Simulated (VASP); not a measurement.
# Fe in VASP: notebook

The runs below take Fe through single point, with PBE.

Everything below comes from runs of VASP 6.6.1. Logs are shortened: lines on timing, memory, paths and dates and some standing lists are left out, and cuts for length are marked.

### 1 The cell of the first run

The cell holds a slab with vacuum, 4 atoms: a = 4.004 Å, b = 4.004 Å, c = 13.254 Å, α = 90.00°, β = 90.00°, γ = 120.00°.

### 2 Single point, PBE, collinear spin, ferromagnetic start

Input file INCAR:

```
PREC = Accurate
ENCUT = 520
EDIFF = 1E-6
ISMEAR = -1
SIGMA = 0.1
LREAL = False
LASPH = True
NELM = 150
ALGO = Normal
ISIF = 2
LWAVE = False
LCHARG = True
ISPIN = 2
MAGMOM = 2.5 2.5 2.5 2.5
LORBIT = 11
LMAXMIX = 4
LDIPOL = True
IDIPOL = 3
DIPOL = 0.5 0.5 0.500
GGA = PE
LELF = True
LVHAR = True
LVACPOTAV = True
NBANDS = 28
```

Input file KPOINTS:

```
regular mesh
0
Gamma
  11 11 1
```

Input file POSCAR:

```
Fe
1.0
    4.0041382849      0.0000000000      0.0000000000
   -2.0020691424      3.4676854750      0.0000000000
    0.0000000000      0.0000000000     13.2543000000
Fe
4
Direct
    0.0000000000      0.0000000000      0.4149582288
    0.3333333333      0.6666666667      0.4852979736
    0.6666666667      0.3333333333      0.5147020123
    0.0000000000      0.0000000000      0.5850417712
```

Potentials or basis: VASP PAW PBE potentials, release 64 (Fe).

The run is started by

```console
$ cat potpaw_PBE.64/Fe/POTCAR > POTCAR
$ mpirun -np 1 vasp_std > vasp.out
```

OUTCAR:

```text
PREC = Accurate
   ENCUT = 520
   EDIFF = 1E-6
   ISMEAR = -1
   LREAL = False
   LASPH = True
   NELM = 150
   ISIF = 2
   ISPIN = 2
   LORBIT = 11
   GGA = PE

 ion  position               nearest neighbor table
   1  0.000  0.000  0.415-   4 2.25   2 2.49   2 2.49   2 2.49   3 2.66   3 2.66   3 2.66
   2  0.333  0.667  0.485-   3 2.34   3 2.34   3 2.34   1 2.49   1 2.49   1 2.49   4 2.66   4 2.66
                             4 2.66
   3  0.667  0.333  0.515-   2 2.34   2 2.34   2 2.34   4 2.49   4 2.49   4 2.49   1 2.66   1 2.66
                             1 2.66
   4  0.000  0.000  0.585-   1 2.25   3 2.49   3 2.49   3 2.49   2 2.66   2 2.66   2 2.66

  LATTYP: Found a hexagonal cell.
 ALAT       =     4.0041382849
 C/A-ratio  =     3.3101504136

  Lattice vectors:

 A1 = (   4.0041382849,   0.0000000000,   0.0000000000)
 A2 = (  -2.0020691424,   3.4676854750,   0.0000000000)
 A3 = (   0.0000000000,   0.0000000000,  13.2543000000)

Analysis of symmetry for initial positions (statically):
=====================================================================
 Subroutine PRICEL returns:
 Original cell was already a primitive cell.

 Routine SETGRP: Setting up the symmetry group for a
 hexagonal supercell.

 Subroutine GETGRP returns: Found 12 space group operations
 (whereof 12 operations were pure point group operations)
 out of a pool of 24 trial point group operations.

The static configuration has the point symmetry D_3d.

Analysis of symmetry for dynamics (positions and initial velocities):
=====================================================================
 Subroutine PRICEL returns:
 Original cell was already a primitive cell.

 Routine SETGRP: Setting up the symmetry group for a
 hexagonal supercell.

 Subroutine GETGRP returns: Found 12 space group operations
 (whereof 12 operations were pure point group operations)
 out of a pool of 24 trial point group operations.

The dynamic configuration has the point symmetry D_3d.

Analysis of structural, dynamic, and magnetic symmetry:
=====================================================================
 Subroutine PRICEL returns:
 Original cell was already a primitive cell.

 Routine SETGRP: Setting up the symmetry group for a
 hexagonal supercell.

 Subroutine GETGRP returns: Found 12 space group operations
 (whereof 12 operations were pure point group operations)
 out of a pool of 24 trial point group operations.

The overall configuration has the point symmetry D_3d.

 Subroutine INISYM returns: Found 12 space group operations
 (whereof 12 operations are pure point group operations),
 and found     1 'primitive' translations

----------------------------------------------------------------------------------------

                                     Primitive cell

  volume of cell :     184.0372

  direct lattice vectors                    reciprocal lattice vectors
     4.004138285  0.000000000  0.000000000     0.249741625  0.144188394  0.000000000
    -2.002069142  3.467685475  0.000000000     0.000000000  0.288376788  0.000000000
     0.000000000  0.000000000 13.254300000     0.000000000  0.000000000  0.075447213

  length of vectors
     4.004138285  4.004138285 13.254300000     0.288376788  0.288376788  0.075447213

  position of ions in fractional coordinates (direct lattice)
     0.000000000  0.000000000  0.414958229
     0.333333333  0.666666667  0.485297974
     0.666666667  0.333333333  0.514702012
     0.000000000  0.000000000  0.585041771

  ion indices of the primitive-cell ions
   primitive index   ion index
                 1           1
                 2           2
                 3           3
                 4           4

----------------------------------------------------------------------------------------

 KPOINTS: regular mesh

Automatic generation of k-mesh.
 Grid dimensions read from file:
 generate k-points for:   11   11    1

 Generating k-lattice:

  Cartesian coordinates                     Fractional coordinates (reciprocal lattice)
     0.022703784  0.013108036  0.000000000     0.090909091  0.000000000  0.000000000
     0.000000000  0.026216072  0.000000000     0.000000000  0.090909091  0.000000000
     0.000000000  0.000000000  0.075447213     0.000000000  0.000000000  1.000000000

  Length of vectors
     0.026216072  0.026216072  0.075447213

  Shift w.r.t. Gamma in fractional coordinates (k-lattice)
     0.000000000  0.000000000  0.000000000

 Subroutine IBZKPT returns following result:
 ===========================================

 Found     16 irreducible k-points:

 Following reciprocal coordinates:
            Coordinates               Weight
  0.000000  0.000000  0.000000      1.000000
  0.090909  0.000000  0.000000      6.000000
  0.181818  0.000000  0.000000      6.000000
  0.272727  0.000000  0.000000      6.000000
  0.363636 -0.000000  0.000000      6.000000
  0.454545  0.000000  0.000000      6.000000
[... 8 lines left out ...]
  0.272727  0.272727  0.000000      6.000000
  0.363636  0.272727  0.000000      6.000000
   k-points           NKPTS =     16   k-points in BZ     NKDIM =     16   number of bands    NBANDS=     28
   number of dos      NEDOS =    301   number of ions     NIONS =      4
   total plane-waves  NPLWV =  90000
   dimension x,y,z NGX =    30 NGY =   30 NGZ =  100
   dimension x,y,z NGXF=    60 NGYF=   60 NGZF=  200
   ions per type =               4
   NGX,Y,Z   is equivalent  to a cutoff of  12.46, 12.46, 12.54 a.u.
   NGXF,Y,Z  is equivalent  to a cutoff of  24.91, 24.91, 25.09 a.u.
 SYSTEM =  unknown system
   PREC   = accura    normal or accurate (medium, high low for compatibility)
   ISTART =      0    job   : 0-new  1-cont  2-samecut
   ICHARG =      2    charge: 1-file 2-atom 10-const
   ISPIN  =      2    spin polarized calculation?
   LNONCOLLINEAR =      F non collinear calculations
   LSORBIT =      F    spin-orbit coupling
   LASPH  =      T    aspherical Exc in radial PAW
   ENCUT  =  520.0 eV  38.22 Ry    6.18 a.u.   7.45  7.45 24.64*2*pi/ulx,y,z
   NELM   =    150;   NELMIN=  2; NELMDL= -5     # of ELM steps
   EDIFF  = 0.1E-05   stopping-criterion for ELM
   LREAL  =      F    real-space projection
   EDIFFG = 0.1E-04   stopping-criterion for IOM
   NSW    =      0    number of steps for IOM
   IBRION =     -1    ionic relax: 0-MD 1-quasi-New 2-CG
   NFREE  =      0    steps in history (QN), initial steepest desc. (CG)
   ISIF   =      2    stress and relaxation
   ISYM   =      2    0-nonsym 1-usesym 2-fastsym
   POTIM  = 0.5000    time-step for ionic-motion
   TEBEG  =    0.0;   TEEND  =   0.0 temperature during run
   PSTRESS=    0.0 pullay stress
   NELECT =      32.0000    total number of electrons
   NUPDOWN=      -1.0000    fix difference up-down
   EMIN   =  10.00;   EMAX   =-10.00  energy-range for DOS
   EFERMI =   0.00;   METHOD = LEGACY
   ISMEAR =    -1;   SIGMA  =   0.10  broadening in eV -4-tet -1-fermi 0-gaus
   EFERMI_NEDOS =   21; number of points for ismear=-14 and -15
   IALGO  =     38    algorithm
   IMIX   =      4    mixing-type and parameters
     AMIX     =   0.40;   BMIX     =  1.00
     AMIX_MAG =   1.60;   BMIX_MAG =  1.00
  volume/ion in A,a.u.               =      46.01       310.49
  Fermi-wavevector in a.u.,A,eV,Ry     =   0.913741  1.726720 11.359804  0.834922
  Thomas-Fermi vector in A             =   2.038287
   LORBIT       =     11    0 simple, 1 ext, 2 COOP (PROOUT), +10 PAW based schemes
   GGA     = PE    functional components
   LHFCALC =     F    Hartree Fock is set to
   AEXX    =    0.0000 exact exchange contribution
   IVDW    =     0    specifies the selected vdW correction
   LEPSILON=     F    determine dielectric tensor
   LRPA    =     F    only Hartree local field effects (RPA)
 spin polarized calculation
  energy-cutoff  :      520.00
  volume of cell :      184.04
 maximum number of plane-waves:      5023
 NGX is ok and might be reduce to    30
   NGX = 15   NGY = 15   NGZ = 49

 number of electron      32.0000033 magnetization       9.7333973

 number of electron      32.0000033 magnetization      10.7985291

 dipolmoment           0.000000      0.000000      0.000001 electrons x Angstroem

 Free energy of the ion-electron system (eV)
  ---------------------------------------------------
  ext. energy  EPLUGINS =         0.00000000
  ---------------------------------------------------
  free energy    TOTEN  =       -28.72391741 eV

  energy without entropy =      -28.57749764  energy(sigma->0) =      -28.65070753

 E-fermi :  -1.3533     XC(G=0):  -4.8287

 val. band max:       -1.3701002839   @ k =   0.0909   0.0909   0.0000
 cond. band min:      -1.3421232765   @ k =   0.4545   0.0909   0.0000
 fundamental gap:      0.0279770074
 Fermi energy:        -1.3532687234

 spin component 1

 k-point     1 :       0.0000    0.0000    0.0000
  band No.  band energies     occupation
      1      -8.1540      1.00000
      2      -5.6639      1.00000
      3      -5.6639      1.00000
      4      -4.9420      1.00000
      5      -4.7730      1.00000
      6      -4.7730      1.00000
[... 485 lines left out ...]
     27       2.6895      0.00000
     28       5.0304      0.00000
 Fermi energy:        -1.3532687234

 spin component 2

 k-point     1 :       0.0000    0.0000    0.0000
  band No.  band energies     occupation
      1      -7.8075      1.00000
      2      -3.7407      1.00000
      3      -3.7407      1.00000
      4      -3.7023      1.00000
      5      -2.9280      1.00000
      6      -2.7416      1.00000
[... 485 lines left out ...]
     27       3.6699      0.00000
     28       5.3475      0.00000

------------------------ aborting loop because EDIFF is reached ----------------------------------------

  FORCE on cell =-STRESS in cart. coord.  units (eV):
  Direction    XX          YY          ZZ          XY          YZ          ZX
  --------------------------------------------------------------------------------------
  -------------------------------------------------------------------------------------
  Total       -1.0840121     -1.0840121     -0.0768586     -0.0000000      0.0000000      0.0000000
  in kB       -9.4371132     -9.4371132     -0.6691096     -0.0000000      0.0000000      0.0000000
  external PRESSURE =      -6.5144453 kB  Pullay stress =       0.0000000 kB

 VOLUME and BASIS-vectors are now :
 -----------------------------------------------------------------------------
  energy-cutoff  :      520.00
  volume of cell :      184.04
      direct lattice vectors                 reciprocal lattice vectors
     4.004138285  0.000000000  0.000000000     0.249741625  0.144188394  0.000000000
    -2.002069142  3.467685475  0.000000000     0.000000000  0.288376788  0.000000000
     0.000000000  0.000000000 13.254300000     0.000000000  0.000000000  0.075447213

 POSITION                                       TOTAL-FORCE (eV/Angst)
 -----------------------------------------------------------------------------------
      0.00000      0.00000      5.49998         0.000000      0.000000      0.038207
     -0.00000      2.31179      6.43228         0.000000      0.000000     -0.027088
      2.00207      1.15590      6.82201         0.000000     -0.000000      0.027088
      0.00000      0.00000      7.75432        -0.000000      0.000000     -0.038207
 -----------------------------------------------------------------------------------
    total drift:                                0.000000     -0.000000      0.000104

  FREE ENERGIE OF THE ION-ELECTRON SYSTEM (eV)
  ---------------------------------------------------
  free  energy   TOTEN  =       -28.7239174120 eV

  energy  without entropy=      -28.5774976391  energy(sigma->0) =      -28.65070753

 vacuum level on the upper side and lower side of the slab         2.595         2.595

 total charge

# of ion       s       p       d       tot
------------------------------------------
    1        0.463   0.314   6.201   6.978
    2        0.503   0.462   6.252   7.217
    3        0.503   0.462   6.252   7.217
    4        0.463   0.314   6.201   6.978
--------------------------------------------------
tot          1.932   1.552  24.906  28.390

 magnetization (x)

# of ion       s       p       d       tot
------------------------------------------
    1        0.003  -0.008   2.911   2.906
    2       -0.010  -0.032   2.377   2.335
    3       -0.010  -0.032   2.377   2.335
    4        0.003  -0.008   2.911   2.906
--------------------------------------------------
tot         -0.015  -0.081  10.578  10.482
```

Wall time 3.2 min (1 thread of AMD EPYC 9R45 (Zen 5), shared host); peak memory 0.36 GiB.

Results:

- Free energy: -28.7239 eV
- Largest force: 0.038 eV/Å
- Net moment: 10.80 μB per cell
- Site moments: Fe +2.91, +2.33 (each value once) μB
- Valence electrons inside the program's atomic spheres: Fe 6.98, 7.22 (each value once)

Forces in eV/Å, atoms in the order of the input:
```
Fe   0.000  0.000  0.038
Fe   0.000  0.000 -0.027
Fe   0.000  0.000  0.027
Fe   0.000  0.000 -0.038
```

### 3 Single point, PBE, collinear spin, ferromagnetic start

Input file INCAR:

```
SYSTEM = Fe
PREC = Accurate
ENCUT = 520
EDIFF = 1E-6
ISMEAR = -1
SIGMA = 0.1
LREAL = .FALSE.
LASPH = .TRUE.
NELM = 150
ALGO = Normal
ISIF = 2
LWAVE = .FALSE.
LCHARG = .FALSE.
ISPIN = 2
MAGMOM = 2.5 2.5 2.5 2.5
LORBIT = 11
LMAXMIX = 4
LDIPOL = .TRUE.
IDIPOL = 3
DIPOL = 0.5 0.5 0.500
GGA = PE
NBANDS = 28
```

Input file KPOINTS:

```
regular mesh
0
G
  11 11 1
  0 0 0
```

POSCAR is that of step 2.

Potentials or basis: VASP PAW PBE potentials, release 64 (Fe).

The run is started by

```console
$ cat potpaw_PBE.64/Fe/POTCAR > POTCAR
$ mpirun -np 1 vasp_std > vasp.out
```

Wall time 3 min (1 thread of AMD EPYC 9R45 (Zen 5), shared host); peak memory 0.37 GiB.

The run converged. Its results:

```yaml
Free_energy: -28.7239 eV
Largest_force: 0.038 eV/Å
Net_moment: 10.80 μB per cell
Site_moments: Fe +2.91, +2.33 (each value once) μB
Valence_electrons_inside_the_program's_atomic_spheres: Fe 6.98, 7.22 (each value once)
```

Forces on the atoms (eV/Å):
```
Fe   0.000  0.000  0.038
Fe   0.000  0.000 -0.027
Fe   0.000  0.000  0.027
Fe   0.000  0.000 -0.038
```

Levels at points of the mesh, in eV from the Fermi level:
Spin up:
```tsv
k point	band 17	band 18	band 19	band 20	band 21	band 22	band 23	band 24	band 25	band 26
(0.00, 0.00, 0.00)	-1.34	-1.09	-1.09	-1.01	-0.68	-0.68	1.67	4.01	4.06	7.40
```
Spin down:
| k point | band 8 | band 9 | band 10 | band 11 | band 12 | band 13 | band 14 | band 15 |
| --- | --- | --- | --- | --- | --- | --- | --- | --- |
| (0.00, 0.00, 0.00) | -0.98 | -0.98 | -0.19 | -0.13 | -0.13 | 0.89 | 1.31 | 1.31 |

### 4 Single point, PBE, collinear spin, ferromagnetic start

This run uses another cell than the first one.

Input file INCAR:

```
SYSTEM = Fe
ALGO = Normal
DIPOL = 0.5 0.5 0.500
EDIFF = 1E-6
ENCUT = 520
GGA = PE
IDIPOL = 3
ISIF = 2
ISMEAR = -1
ISPIN = 2
LASPH = .True.
LCHARG = .True.
LDIPOL = .True.
LELF = .True.
LMAXMIX = 4
LORBIT = 11
LREAL = .False.
LVACPOTAV = .True.
LVHAR = .True.
LWAVE = .False.
MAGMOM = 2.5 2.5 2.5 2.5
NBANDS = 28
NELM = 150
PREC = Accurate
SIGMA = 0.1
```

Input file KPOINTS:

```
k-points
0
Gamma
  11 11 1
  0 0 0
```

Input file POSCAR:

```
Fe
1.0
    4.0041382849      0.0000000000      0.0000000000
   -2.0020691424      3.4676854750      0.0000000000
    0.0000000000      0.0000000000     18.4520000000
Fe
4
Direct
    0.0000000000      0.0000000000      0.4335566899
    0.3333333340      0.6666666660      0.4778522298
    0.6666666670      0.3333333330      0.5221477699
    0.0000000000      0.0000000000      0.5664433101
```

The run is started by

```console
$ cat potpaw_PBE.64/Fe/POTCAR > POTCAR
$ mpirun -np 1 vasp_std > vasp.out
```

It took 5.1 min on 1 thread of AMD EPYC 9R45 (Zen 5), shared host; peak memory 0.48 GiB.

The run converged. Its results:

```yaml
Free_energy: -28.3410 eV
Largest_force: 1.358 eV/Å
Net_moment: 11.32 μB per cell
Site_moments: Fe +2.92, +2.55 (each value once) μB
Valence_electrons_inside_the_program's_atomic_spheres: Fe 6.90, 7.09 (each value once)
```

Forces on the atoms (eV/Å):
```
Fe   0.000  0.000  0.732
Fe   0.000  0.000  1.358
Fe   0.000  0.000 -1.358
Fe   0.000  0.000 -0.732
```

Levels at points of the mesh, in eV from the Fermi level:
Spin up:
| k point | band 18 | band 19 | band 20 | band 21 | band 22 | band 23 | band 24 | band 25 | band 26 | band 27 |
| --- | --- | --- | --- | --- | --- | --- | --- | --- | --- | --- |
| (0.00, 0.00, 0.00) | -1.30 | -1.08 | -1.08 | -0.46 | -0.46 | 1.26 | 3.50 | 3.83 | 5.24 | 5.47 |
Spin down:
```
           k point  band 8  band 9  band 10  band 11  band 12  band 13  band 14  band 15
(0.00, 0.00, 0.00)   -0.86   -0.86    -0.27    -0.27     0.24     0.46     1.26     1.26
```
